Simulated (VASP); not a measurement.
Wanted: the native input for a VASP 6.6.1 run.

```
Task                   : single point
Functional             : PBE
Potentials or basis    : VASP PAW PBE potentials, release 64 (Mg, W_sv)
Cutoff                 : 600 eV
k mesh                 : 8 × 8 × 8
Occupations            : gaussian, width 0.2 eV
Spin                   : no spin polarisation
Dipole correction      : no
Further INCAR settings : ALGO = Normal; EDIFF = 1e-06; NBANDS = 15
```

The structure of MgW lies in POSCAR:

```
MgW
1.0
   -1.3393351079      2.7132468848      2.5130508145
    1.3393351079     -2.7132468848      2.5130508145
    1.3393351079      2.7132468848     -2.5130508145
Mg W
1 1
Direct
    0.0979741786      0.5979741786      0.5000000000
    0.5979766114      0.5979766114      0.0000000000
```

The cell was generated, and may not be a known phase.

The input as run:

INCAR

```
SYSTEM = MgW
  PREC = Accurate
  ENCUT = 600
  EDIFF = 1E-6
  ISMEAR = 0
  SIGMA = 0.2
  LREAL = .FALSE.
  LASPH = .TRUE.
  NELM = 120
  ALGO = Normal
  ISIF = 2
  LWAVE = .FALSE.
  LCHARG = .FALSE.
  GGA = PE
  NBANDS = 15
  GGA_COMPAT = .FALSE.
```

KPOINTS

```
regular mesh
0
G
  8 8 8
  0 0 0
```

Potentials or basis: VASP PAW PBE potentials, release 64 (Mg, W_sv).

The run is started by

```console
$ cat potpaw_PBE.64/Mg/POTCAR potpaw_PBE.64/W_sv/POTCAR > POTCAR
$ mpirun -np 1 vasp_std > vasp.out
```

It gave:

```json
{
  "Pressure": "0.1 GPa",
  "Band gap on the k mesh": "zero (bands 8 and 9 overlap by 0.44 eV)"
}
```

Caveat: spin-orbit coupling is left out, which moves the levels of the heavy elements.

Run time: 64 s on 1 thread of Intel(R) Xeon(R) Processor (Emerald Rapids), with other jobs on the host, peak memory 0.22 GiB.
